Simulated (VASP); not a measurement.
# W in VASP: single point with PBEsol

Aim: the single point of W with PBEsol.

Everything below comes from runs of VASP 6.6.1. Logs are shortened: lines on timing, memory, paths and dates and some standing lists are left out, and cuts for length are marked.

### 1 The cell of the first run

The cell holds a slab with vacuum, 7 atoms: a = 6.875 Å, b = 2.732 Å, c = 21.058 Å, α = 90.00°, β = 90.00°, γ = 97.61°.

### 2 Single point, PBEsol

The input, INCAR:

```
PREC = Accurate
ENCUT = 520
EDIFF = 1E-7
ISMEAR = 1
SIGMA = 0.1
LREAL = F
LASPH = T
NELM = 60
ALGO = Normal
ISIF = 2
LWAVE = F
LCHARG = T
LDIPOL = T
IDIPOL = 3
DIPOL = 0.5 0.5 0.500
GGA = PS
LELF = T
LVHAR = T
LVACPOTAV = T
NBANDS = 58
```

The input, KPOINTS:

```
regular mesh
0
Gamma
  4 10 1
```

The input, POSCAR:

```
W
1.0
    6.8749655660      0.0000000000      0.0000000000
   -0.3618402930      2.7077648100      0.0000000000
    0.0000000000      0.0000000000     21.0583742160
W
7
Direct
    0.0000000000      0.0000000000      0.3798963737
    0.6428571429      0.2142857143      0.4199309158
    0.2857142857      0.4285714286      0.4599654579
    0.9285714286      0.6428571429      0.5000000000
    0.5714285714      0.8571428571      0.5400345421
    0.2142857143      0.0714285714      0.5800690842
    0.8571428571      0.2857142857      0.6201036263
```

Potentials or basis: VASP PAW PBE potentials, release 64 (W_sv).

Run with:

```
$ cat potpaw_PBE.64/W_sv/POTCAR > POTCAR
$ mpirun -np 1 vasp_std > vasp.out
```

OUTCAR:

```text
PREC = Accurate
   ENCUT = 520
   EDIFF = 1E-7
   ISMEAR = 1
   LREAL = F
   LASPH = T
   NELM = 60
   ISIF = 2
   GGA = PS

 ion  position               nearest neighbor table
   1  0.000  0.000  0.380-   4 2.73   2 2.73   3 2.73   2 3.15   4 3.15   3 3.15
   2  0.643  0.214  0.420-   1 2.73   5 2.73   4 2.73   3 2.73   1 3.15   5 3.15   4 3.15   3 3.15

   3  0.286  0.429  0.460-   6 2.73   4 2.73   5 2.73   1 2.73   2 2.73   6 3.15   4 3.15   1 3.15
                             5 3.15   2 3.15
   4  0.929  0.643  0.500-   1 2.73   3 2.73   6 2.73   7 2.73   2 2.73   5 2.73   3 3.15   1 3.15
                             7 3.15   2 3.15   6 3.15   5 3.15
   5  0.571  0.857  0.540-   6 2.73   3 2.73   2 2.73   7 2.73   4 2.73   6 3.15   2 3.15   7 3.15
                             3 3.15   4 3.15
   6  0.214  0.071  0.580-   3 2.73   5 2.73   4 2.73   7 2.73   3 3.15   5 3.15   4 3.15   7 3.15

   7  0.857  0.286  0.620-   4 2.73   5 2.73   6 2.73   4 3.15   5 3.15   6 3.15

  Warning from LATTYP: Monoclinic adjustment (A1->A3, A2->A1, A3->A2)!
  LATTYP: Found a simple monoclinic cell.
 ALAT       =     2.7318343039
 B/A-ratio  =     7.7085107929
 C/A-ratio  =     2.5166114783
 COS(beta)  =    -0.1324532357

  Lattice vectors:

 A1 = (  -0.3618402930,   2.7077648100,   0.0000000000)
 A2 = (   0.0000000000,   0.0000000000,  21.0583742160)
 A3 = (   6.8749655660,   0.0000000000,   0.0000000000)

Analysis of symmetry for initial positions (statically):
=====================================================================
 Subroutine PRICEL returns:
 Original cell was already a primitive cell.

 Routine SETGRP: Setting up the symmetry group for a
 simple monoclinic supercell.

 Subroutine GETGRP returns: Found  2 space group operations
 (whereof  1 operations were pure point group operations)
 out of a pool of  4 trial point group operations.

The static configuration has the point symmetry C_1 .
 The point group associated with its full space group is S_2 .

Analysis of symmetry for dynamics (positions and initial velocities):
=====================================================================
 Subroutine PRICEL returns:
 Original cell was already a primitive cell.

 Routine SETGRP: Setting up the symmetry group for a
 simple monoclinic supercell.

 Subroutine GETGRP returns: Found  2 space group operations
 (whereof  1 operations were pure point group operations)
 out of a pool of  4 trial point group operations.
[... 116 lines left out ...]
   ISYM   =      2    0-nonsym 1-usesym 2-fastsym
   POTIM  = 0.5000    time-step for ionic-motion
   TEBEG  =    0.0;   TEEND  =   0.0 temperature during run
   PSTRESS=    0.0 pullay stress
   NELECT =      98.0000    total number of electrons
   NUPDOWN=      -1.0000    fix difference up-down
   EMIN   =  10.00;   EMAX   =-10.00  energy-range for DOS
   EFERMI =   0.00;   METHOD = LEGACY
   ISMEAR =     1;   SIGMA  =   0.10  broadening in eV -4-tet -1-fermi 0-gaus
   EFERMI_NEDOS =   21; number of points for ismear=-14 and -15
   IALGO  =     38    algorithm
   IMIX   =      4    mixing-type and parameters
     AMIX     =   0.40;   BMIX     =  1.00
     AMIX_MAG =   1.60;   BMIX_MAG =  1.00
  volume/ion in A,a.u.               =      56.00       377.92
  Fermi-wavevector in a.u.,A,eV,Ry     =   1.031291  1.948858 14.470640  1.063562
  Thomas-Fermi vector in A             =   2.165432
   LORBIT       =      0    0 simple, 1 ext, 2 COOP (PROOUT), +10 PAW based schemes
   GGA     = PS    functional components
   LHFCALC =     F    Hartree Fock is set to
   AEXX    =    0.0000 exact exchange contribution
   IVDW    =     0    specifies the selected vdW correction
   LEPSILON=     F    determine dielectric tensor
   LRPA    =     F    only Hartree local field effects (RPA)
 non-spin polarized calculation
 Methfessel and Paxton  Order N= 1 SIGMA  =   0.10
  energy-cutoff  :      520.00
  volume of cell :      392.02
 maximum number of plane-waves:     10626
 NGX is ok and might be reduce to    54

 dipolmoment           0.000000      0.000000     -0.000000 electrons x Angstroem

 number of electron      98.0000004 magnetization

 dipolmoment           0.000000      0.000000      0.000000 electrons x Angstroem

 Free energy of the ion-electron system (eV)
  ---------------------------------------------------
  ext. energy  EPLUGINS =         0.00000000
  ---------------------------------------------------
  free energy    TOTEN  =       -87.01674953 eV

  energy without entropy =      -87.01655521  energy(sigma->0) =      -87.01668476

 E-fermi :  -0.0343     XC(G=0):  -5.0036

 val. band max:       -0.0579459865   @ k =   0.0000   0.4000   0.0000
 cond. band min:      -0.0234298249   @ k =   0.0000   0.1000   0.0000
 fundamental gap:      0.0345161616
 Fermi energy:        -0.0342965366

 k-point     1 :       0.0000    0.0000    0.0000
  band No.  band energies     occupation
      1     -74.2046      2.00000
      2     -73.9127      2.00000
      3     -73.8862      2.00000
      4     -73.8573      2.00000
      5     -73.8525      2.00000
      6     -73.8377      2.00000
[... 1331 lines left out ...]
     57       2.6713      0.00000
     58       2.7753      0.00000

------------------------ aborting loop because EDIFF is reached ----------------------------------------

  FORCE on cell =-STRESS in cart. coord.  units (eV):
  Direction    XX          YY          ZZ          XY          YZ          ZX
  --------------------------------------------------------------------------------------
  -------------------------------------------------------------------------------------
  Total      -14.0112300    -14.9023469    -10.8120120     -1.2542822      1.8663709      0.2049317
  in kB      -57.2638493    -60.9058413    -44.1886562     -5.1262473      7.6278515      0.8375552
  external PRESSURE =     -54.1194489 kB  Pullay stress =       0.0000000 kB

 VOLUME and BASIS-vectors are now :
 -----------------------------------------------------------------------------
  energy-cutoff  :      520.00
  volume of cell :      392.02
      direct lattice vectors                 reciprocal lattice vectors
     6.874965566  0.000000000  0.000000000     0.145455274  0.019437279  0.000000000
    -0.361840293  2.707764810  0.000000000     0.000000000  0.369308293  0.000000000
     0.000000000  0.000000000 21.058374216     0.000000000  0.000000000  0.047487047

 POSITION                                       TOTAL-FORCE (eV/Angst)
 -----------------------------------------------------------------------------------
      0.00000      0.00000      8.00000        -0.260534     -0.178995      1.703811
      4.34208      0.58024      8.84306         0.396391     -0.295251      0.845308
      1.80920      1.16047      9.68612        -0.132884      0.020660     -0.434718
      6.15128      1.74071     10.52919        -0.000000      0.000000     -0.000000
      3.61840      2.32094     11.37225         0.132884     -0.020660      0.434718
      1.44736      0.19341     12.21531        -0.396391      0.295251     -0.845308
      5.78944      0.77365     13.05837         0.260534      0.178995     -1.703811
 -----------------------------------------------------------------------------------
    total drift:                               -0.000011      0.000001      0.000044

  FREE ENERGIE OF THE ION-ELECTRON SYSTEM (eV)
  ---------------------------------------------------
  free  energy   TOTEN  =       -87.0167495309 eV

  energy  without entropy=      -87.0165552150  energy(sigma->0) =      -87.01668476

 vacuum level on the upper side and lower side of the slab         4.493         4.493
```

OSZICAR:

```text
N       E                     dE             d eps       ncg     rms          rms(c)
DAV:   1     0.113946380149E+04    0.11395E+04   -0.61248E+04  3280   0.156E+03
DAV:   2    -0.426946304423E+02   -0.11822E+04   -0.11625E+04  2952   0.478E+02
DAV:   3    -0.910151910394E+02   -0.48321E+02   -0.46266E+02  3060   0.963E+01
[... 22 lines left out ...]
DAV:  26    -0.870167468813E+02   -0.43917E-05   -0.87701E-08  1694   0.873E-04    0.603E-04
DAV:  27    -0.870167486052E+02   -0.17239E-05   -0.44219E-08  1660   0.863E-04    0.343E-04
DAV:  28    -0.870167493470E+02   -0.74174E-06   -0.39322E-08  1628   0.817E-04    0.170E-04
DAV:  29    -0.870167495108E+02   -0.16381E-06   -0.84369E-09  1492   0.341E-04    0.104E-04
DAV:  30    -0.870167495309E+02   -0.20173E-07   -0.21008E-09  1420   0.168E-04
   1 F= -.87016750E+02 E0= -.87016685E+02  d E =-.194316E-03
```

stdout:

```text
POSCAR found type information on POSCAR W
 POSCAR found :  1 types and       7 ions
 scaLAPACK will be used
 -----------------------------------------------------------------------------
[... 23 lines left out ...]
|     Did not find any points to average over, which means that no vacuum     |
|     field-free region was found. Please increase the size of  your cell     |
|     in the dimension of the dipole correction to obtain accurate            |
|     workfunction values.                                                    |
|                                                                             |
 -----------------------------------------------------------------------------
```

Run time: 24 min. Hardware: 1 thread of Intel Xeon 8481C, shared host; peak memory 0.63 GiB.

Results:

| Item | Value |
| --- | --- |
| Free energy | -87.0167 eV |
| Largest force | 1.733 eV/Å |
| Band gap on the k mesh | zero (bands 49 and 50 overlap by 0.95 eV) |

Forces on the atoms (eV/Å):
```
W   -0.261 -0.179  1.704
W    0.396 -0.295  0.845
W   -0.133  0.021 -0.435
W    0.000  0.000  0.000
W    0.133 -0.021  0.435
W   -0.396  0.295 -0.845
W    0.261  0.179 -1.704
```

Levels at points of the mesh, in eV from the Fermi level:
```tsv
k point	band 46	band 47	band 48	band 49	band 50	band 51	band 52	band 53
(0.00, 0.00, 0.00)	-1.19	-0.70	-0.44	-0.17	0.23	0.44	0.91	1.06
(0.50, 0.00, 0.00)	-0.88	-0.62	-0.27	0.03	0.30	0.80	0.88	1.52
(0.00, 0.50, 0.00)	-0.25	-0.17	0.27	0.38	1.02	1.34	1.45	1.76
(0.50, 0.50, 0.00)	-0.16	-0.10	0.28	0.62	0.81	0.97	1.35	1.53
```

Caveat: the PAW data sets were made with another functional, which shifts forces and pressure a little; spin-orbit coupling is left out, which moves the levels of the heavy elements.

The gap in the log of VASP goes by the Fermi energy; the results here count the filled bands.